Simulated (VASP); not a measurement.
Write the native input for VASP 6.6.1 that does the following.

```yaml
Task: single point
Functional: r2SCAN
Potentials_or_basis: VASP PAW PBE potentials, release 64 (Be)
Cutoff: 520 eV
k_mesh: 16 × 16 × 9
Occupations: gaussian, width 0.03 eV
Spin: no spin polarisation
Dipole_correction: no
Further_INCAR_settings: ALGO = Normal; EDIFF = 1e-06; NBANDS = 9
```

Be:

```
CELL_PARAMETERS angstrom
2.26460 0.00000 0.00000
-1.13230 1.96120 0.00000
0.00000 0.00000 3.56126
ATOMIC_POSITIONS crystal
Be 0.33333 0.66667 0.25000
Be 0.66667 0.33333 0.75000
```

The input as run:

POSCAR

```
Be
1.0
    2.2645998697      0.0000000000      0.0000000000
   -1.1322999349      1.9612010165      0.0000000000
    0.0000000000      0.0000000000      3.5612588026
Be
2
Direct
    0.3333333333      0.6666666667      0.2500000000
    0.6666666667      0.3333333333      0.7500000000
```

INCAR.step1

```
SYSTEM = Be
PREC = Accurate ; ENCUT = 520
ISMEAR = 0 ; SIGMA = 0.03
LREAL = .False. ; LASPH = .True.
NELM = 100 ; NBANDS = 9
GGA = PE ; ALGO = Normal
EDIFF = 1E-4 ; LWAVE = .True.
LCHARG = .False.
```

INCAR.step2

```
SYSTEM = Be
PREC = Accurate ; ENCUT = 520
EDIFF = 1E-6 ; ISMEAR = 0
SIGMA = 0.03 ; LREAL = .False.
LASPH = .True. ; NELM = 100
ALGO = Normal ; ISIF = 2
LWAVE = .False. ; LCHARG = .False.
METAGGA = R2SCAN ; LMIXTAU = .True.
NBANDS = 9 ; ISTART = 1
```

KPOINTS

```
regular mesh
0
Gamma
  16 16 9
  0 0 0
```

Potentials or basis: VASP PAW PBE potentials, release 64 (Be).

Command:

```sh
$ cat potpaw_PBE.64/Be/POTCAR > POTCAR
$ cp INCAR.step1 INCAR
$ mpirun -np 1 vasp_std > vasp.out
$ cp INCAR.step2 INCAR
$ mpirun -np 1 vasp_std > vasp.out
```

It gave:

| Quantity | Value |
| --- | --- |
| Pressure | 0.2 GPa |
| Band gap on the k mesh | zero (bands 2 and 3 overlap by 1.70 eV) |

Caveat: the PAW data sets were made with another functional, which shifts forces and pressure a little.

Run time: 28 s on 1 thread of Intel Xeon 8481C (shared host), peak memory 0.14 GiB.
